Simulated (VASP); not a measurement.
# PaSi2 (P6/mmm) in VASP: single point with PBE

Aim: the single point of PaSi2 with PBE.

All numbers are computed with VASP 6.6.1; they aren't measurements. Logs are shortened: lines on timing, memory, paths and dates and some standing lists are left out, and cuts for length are marked.

**1. The cell of the first run**

It takes space group P6/mmm (No. 191, hexagonal). Conventional cell: a = 4.050 Å, b = 4.050 Å, c = 3.928 Å, α = 90.00°, β = 90.00°, γ = 120.00°. Pa (site symmetry 6/mmm) has 12 Si at 3.05 Å and 8 Pa at 3.93 to 4.05 Å within 4.1 Å. Within 3.1 Å of Si (site symmetry -6m2) lie 3 Si at 2.34 Å and 6 Pa at 3.05 Å.

**2. Single point, PBE, collinear spin**

Contents of INCAR:

```
ALGO = Normal ; EDIFF = 1E-6
ENCUT = 520 ; GGA = PE
ISIF = 2 ; ISMEAR = 0
ISPIN = 2 ; LASPH = T
LCHARG = T ; LELF = T
LMAXMIX = 6 ; LORBIT = 11
LREAL = F ; LVHAR = T
LWAVE = F ; MAGMOM = 0.05 0 0
NBANDS = 22 ; NELM = 150
PREC = Accurate ; SIGMA = 0.05
```

Contents of KPOINTS:

```
k-points
0
Gamma
  10 10 10
```

Contents of POSCAR:

```
PaSi2
1.0
    4.0496383677      0.0000000000      0.0000000000
   -2.0248191838      3.5070897026      0.0000000000
    0.0000000000      0.0000000000      3.9275056921
Pa Si
1 2
Direct
    0.0000000000      0.0000000000      0.0000000000
    0.3333333333      0.6666666667      0.5000000000
    0.6666666667      0.3333333333      0.5000000000
```

Potentials or basis: VASP PAW PBE potentials, release 64 (Pa, Si).

Run with:

```sh
cat potpaw_PBE.64/Pa/POTCAR potpaw_PBE.64/Si/POTCAR > POTCAR
mpirun -np 1 vasp_std > vasp.out
```

OUTCAR:

```text
EDIFF = 1E-6
   ENCUT = 520
   GGA = PE
   ISIF = 2
   ISMEAR = 0
   ISPIN = 2
   LASPH = T
   LORBIT = 11
   LREAL = F
   NELM = 150
   PREC = Accurate

 ion  position               nearest neighbor table
   1  0.000  0.000  0.000-   2 3.05   3 3.05   2 3.05   3 3.05   3 3.05   3 3.05   2 3.05   2 3.05
                             3 3.05   3 3.05   2 3.05   2 3.05
   2  0.333  0.667  0.500-   3 2.34   3 2.34   3 2.34   1 3.05   1 3.05   1 3.05   1 3.05   1 3.05
                             1 3.05
   3  0.667  0.333  0.500-   2 2.34   2 2.34   2 2.34   1 3.05   1 3.05   1 3.05   1 3.05   1 3.05
                             1 3.05

  LATTYP: Found a hexagonal cell.
 ALAT       =     4.0496383677
 C/A-ratio  =     0.9698410909

  Lattice vectors:

 A1 = (   4.0496383677,   0.0000000000,   0.0000000000)
 A2 = (  -2.0248191838,   3.5070897026,   0.0000000000)
 A3 = (   0.0000000000,   0.0000000000,   3.9275056921)

Analysis of symmetry for initial positions (statically):
=====================================================================
 Subroutine PRICEL returns:
 Original cell was already a primitive cell.

 Routine SETGRP: Setting up the symmetry group for a
 hexagonal supercell.

 Subroutine GETGRP returns: Found 24 space group operations
 (whereof 24 operations were pure point group operations)
 out of a pool of 24 trial point group operations.

The static configuration has the point symmetry D_6h.

Analysis of symmetry for dynamics (positions and initial velocities):
=====================================================================
 Subroutine PRICEL returns:
 Original cell was already a primitive cell.

 Routine SETGRP: Setting up the symmetry group for a
 hexagonal supercell.

 Subroutine GETGRP returns: Found 24 space group operations
 (whereof 24 operations were pure point group operations)
 out of a pool of 24 trial point group operations.

The dynamic configuration has the point symmetry D_6h.

Analysis of structural, dynamic, and magnetic symmetry:
=====================================================================
 Subroutine PRICEL returns:
 Original cell was already a primitive cell.

 Routine SETGRP: Setting up the symmetry group for a
 hexagonal supercell.

 Subroutine GETGRP returns: Found 24 space group operations
 (whereof 24 operations were pure point group operations)
 out of a pool of 24 trial point group operations.

The overall configuration has the point symmetry D_6h.

 Subroutine INISYM returns: Found 24 space group operations
 (whereof 24 operations are pure point group operations),
[... 125 lines left out ...]
   AEXX    =    0.0000 exact exchange contribution
   IVDW    =     0    specifies the selected vdW correction
   LEPSILON=     F    determine dielectric tensor
   LRPA    =     F    only Hartree local field effects (RPA)
 spin polarized calculation
 Gauss-broadening in eV      SIGMA  =   0.05
  energy-cutoff  :      520.00
  volume of cell :       55.78
 maximum number of plane-waves:      1527
   NGX = 15   NGY = 15   NGZ = 15

 number of electron      20.9999999 magnetization      -0.0000632

 number of electron      20.9999999 magnetization       0.0000124

 Free energy of the ion-electron system (eV)
  ---------------------------------------------------
  ext. energy  EPLUGINS =         0.00000000
  ---------------------------------------------------
  free energy    TOTEN  =       -21.85730506 eV

  energy without entropy =      -21.85388099  energy(sigma->0) =      -21.85559302

 E-fermi :  10.9287     XC(G=0): -11.4113

 val. band max:       10.9257637240   @ k =   0.2000  -0.0000   0.1000
 cond. band min:      10.9349135097   @ k =   0.1000  -0.0000   0.3000
 fundamental gap:      0.0091497857
 Fermi energy:        10.9286645229

 spin component 1

 k-point     1 :       0.0000    0.0000    0.0000
  band No.  band energies     occupation
      1     -31.1483      1.00000
      2      -7.4796      1.00000
      3      -7.4691      1.00000
      4      -7.4691      1.00000
      5      -1.1824      1.00000
      6       7.1526      1.00000
[... 589 lines left out ...]
     21      15.9352      0.00000
     22      16.8185      0.00000

 [... further k-points ...]

 spin component 2

 k-point     1 :       0.0000    0.0000    0.0000
  band No.  band energies     occupation
      1     -31.1483      1.00000
      2      -7.4796      1.00000
      3      -7.4691      1.00000
      4      -7.4691      1.00000
      5      -1.1824      1.00000
      6       7.1526      1.00000
[... 589 lines left out ...]
     21      15.9352      0.00000
     22      16.8185      0.00000

 [... further k-points ...]

------------------------ aborting loop because EDIFF is reached ----------------------------------------

  FORCE on cell =-STRESS in cart. coord.  units (eV):
  Direction    XX          YY          ZZ          XY          YZ          ZX
  --------------------------------------------------------------------------------------
  -------------------------------------------------------------------------------------
  Total       -0.0373040     -0.0373040     -0.0607728     -0.0000000      0.0000000      0.0000000
  in kB       -1.0714850     -1.0714850     -1.7455818     -0.0000000      0.0000000      0.0000000
  external PRESSURE =      -1.2961840 kB  Pullay stress =       0.0000000 kB

 VOLUME and BASIS-vectors are now :
 -----------------------------------------------------------------------------
  energy-cutoff  :      520.00
  volume of cell :       55.78
      direct lattice vectors                 reciprocal lattice vectors
     4.049638368  0.000000000  0.000000000     0.246935630  0.142568352  0.000000000
    -2.024819184  3.507089703  0.000000000     0.000000000  0.285136704  0.000000000
     0.000000000  0.000000000  3.927505692     0.000000000  0.000000000  0.254614526

 POSITION                                       TOTAL-FORCE (eV/Angst)
 -----------------------------------------------------------------------------------
      0.00000      0.00000      0.00000        -0.000000     -0.000000      0.000000
     -0.00000      2.33806      1.96375         0.000000     -0.000000      0.000000
      2.02482      1.16903      1.96375         0.000000      0.000000      0.000000
 -----------------------------------------------------------------------------------
    total drift:                                0.000000     -0.000000      0.000000

  FREE ENERGIE OF THE ION-ELECTRON SYSTEM (eV)
  ---------------------------------------------------
  free  energy   TOTEN  =       -21.8573050601 eV

  energy  without entropy=      -21.8538809881  energy(sigma->0) =      -21.85559302

 total charge

# of ion       s       p       d       f       tot
--------------------------------------------------
    1        2.132   5.899   1.260   1.339  10.631
    2        0.740   0.950   0.000   0.000   1.690
    3        0.740   0.950   0.000   0.000   1.690
--------------------------------------------------
tot          3.612   7.800   1.260   1.339  14.011

 magnetization (x)

# of ion       s       p       d       f       tot
--------------------------------------------------
    1        0.000   0.000  -0.000   0.000   0.000
    2       -0.000   0.000   0.000   0.000  -0.000
    3       -0.000   0.000   0.000   0.000  -0.000
--------------------------------------------------
tot         -0.000   0.000  -0.000   0.000   0.000
```

stdout:

```text
POSCAR found type information on POSCAR PaSi
 POSCAR found :  2 types and       3 ions
 scaLAPACK will be used
 LDA part: xc-table for (Slater+PW92), standard interpolation
 POSCAR, INCAR and KPOINTS ok, starting setup
 FFT: planning ... GRIDC
 FFT: planning ... GRID_SOFT
 FFT: planning ... GRID
 WAVECAR not read
 entering main loop
```

It took 3.6 min on 1 thread of Intel Xeon Platinum 8488C (Sapphire Rapids), shared host; peak memory 0.31 GiB.

What came out:

| Item | Value |
| --- | --- |
| Free energy | -21.8573 eV |
| Pressure | -0.1 GPa |
| Net moment | 0.00 μB per cell |
| Valence electrons inside the program's atomic spheres | Pa 10.63; Si 1.69 |

Caveat: spin-orbit coupling is left out, which moves the levels of the heavy elements.
